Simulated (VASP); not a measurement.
Input of a VASP 6.6.1 run:

File INCAR:

```
SYSTEM = PbSe2
  PREC = Accurate
  ENCUT = 600
  EDIFF = 1E-6
  ISMEAR = 0
  SIGMA = 0.1
  LREAL = .False.
  LASPH = .True.
  NELM = 100
  ALGO = Normal
  ISIF = 3
  LWAVE = .False.
  LCHARG = .False.
  GGA = PE
  IBRION = 2
  NSW = 100
  EDIFFG = -0.01
```

KPOINTS

```
Automatic mesh
0
Gamma
  12 12 8
  0 0 0
```

Contents of POSCAR:

```
PbSe2
1.0
    4.3274935000      0.0000000000      0.0000000000
    0.0000000000      4.3274935000      0.0000000000
    0.0000000000      0.0000000000      6.1200000000
Pb Se
1 2
Direct
    0.0000000000      0.0000000000      0.0000000000
    0.0000000000      0.0000000000      0.5000000000
    0.5000000000      0.5000000000      0.0000000000
```

Potentials or basis: VASP PAW PBE potentials, release 64 (Pb_d, Se).

Launch:

```bash
$ cat potpaw_PBE.64/Pb_d/POTCAR potpaw_PBE.64/Se/POTCAR > POTCAR
$ mpirun -np 1 vasp_std > vasp.out
```

**Question.** Estimate the band gap on the k mesh.

**Answer.** Zero (band 13 reaches 2.38 eV, above the bottom of band 14 at 1.44 eV).

**Question.** What does it give for the space group after relaxing (to 0.05 Å)?

**Answer.** P4/mmm (No. 123).

**Question.** Predict the relaxed volume.

**Answer.** 32.38 Å³/atom.

**Question.** What does it give for the relaxed cell?

**Answer.** a = 4.135 Å, b = 4.135 Å, c = 5.682 Å, α = 90.00°, β = 90.00°, γ = 90.00°.

The path:
| step | energy change (eV) | largest force (eV/Å) | pressure (GPa) | volume (Å³) |
| --- | --- | --- | --- | --- |
| 1 | 0.0000 | 0.0000 | -3.58 | 114.61 |
| 2 | -0.2232 | 0.0000 | -1.20 | 101.00 |
| 3 | -0.2396 | 0.0000 | -0.05 | 97.22 |
| 4 | -0.2397 | 0.0000 | 0.05 | 96.89 |
| 5 | -0.2412 | 0.0000 | 0.05 | 96.93 |
| 6 | -0.2416 | 0.0000 | 0.05 | 96.98 |
| 7 | -0.2416 | 0.0000 | 0.05 | 96.97 |
| 8 | -0.2416 | 0.0000 | 0.01 | 97.14 |

Caveat: the volume moved by over 15 % at a fixed basis, so the end points are rough; spin-orbit coupling is left out, which moves the levels of the heavy elements.

The PBE cell relaxation behind this (3 atoms in its input) took 11 min of wall time on one MPI rank of Intel Xeon 6975P-C (Granite Rapids). The host was shared with other jobs.
